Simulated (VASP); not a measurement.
Crystal: MnO2.

```xyz
6
Lattice="4.3983 0.0000 0.0000 0.0000 4.3983 0.0000 0.0000 0.0000 2.8730" Properties=species:S:1:pos:R:3 pbc="T T T"
Mn    0.0000    0.0000    0.0000
Mn    2.1991    2.1991    1.4365
O     1.3421    1.3421    0.0000
O     0.8570    3.5413    1.4365
O     3.0562    3.0562    0.0000
O     3.5413    0.8570    1.4365
```

Base run:

| Property | Result |
| --- | --- |
| Program | VASP 6.6.1 |
| Functional | PBE |
| Potentials or basis | VASP PAW PBE potentials, release 64 (Mn_pv, O) |
| Cutoff | 520 eV |
| k mesh | 5 × 5 × 7 |
| Occupations | fermi-dirac, width 0.02 eV |
| Spin | no spin polarisation |

Its results: band gap on the k mesh zero (band 25 reaches 5.54 eV, above the bottom of band 26 at 4.80 eV); pressure -5.4 GPa; largest force 0.339 eV/Å.

After a change of settings the same cell gave: band gap on the k mesh zero (band 27 reaches 6.93 eV, above the bottom of band 28 at 6.18 eV); pressure -8.1 GPa; largest force 0.321 eV/Å. Which change was it?
A. occupations from fermi-dirac, width 0.02 eV to gaussian, width 0.3 eV
B. potentials or basis from VASP PAW PBE potentials, release 64 (Mn_pv, O) to VASP PAW PBE potentials, release 64 (Mn_sv, O); cutoff from 520 eV to 600 eV; further incar settings from ALGO = Normal; EDIFF = 1e-06; NBANDS = 34 to ALGO = Normal; EDIFF = 1e-06; NBANDS = 36; valence electrons from 50 to 54
C. occupations from fermi-dirac, width 0.02 eV to fermi-dirac, width 0.01 eV; further incar settings from ALGO = Normal; EDIFF = 1e-06; NBANDS = 34 to ALGO = Normal; EDIFF = 1e-07; NBANDS = 34

B.

Caveats: the run has no spin polarisation; semilocal functionals often make such compounds metallic where correlation or magnetic order opens a gap, which also shifts bond lengths.

Run times: 4 timed runs behind this (PBE single point; inputs of 6 atoms) took 27 to 39 s of wall time each, on one MPI rank of Intel Xeon 6975P-C (Granite Rapids). Launch command: `mpirun -np 1 vasp_std > vasp.out`. The hosts were shared with other jobs.
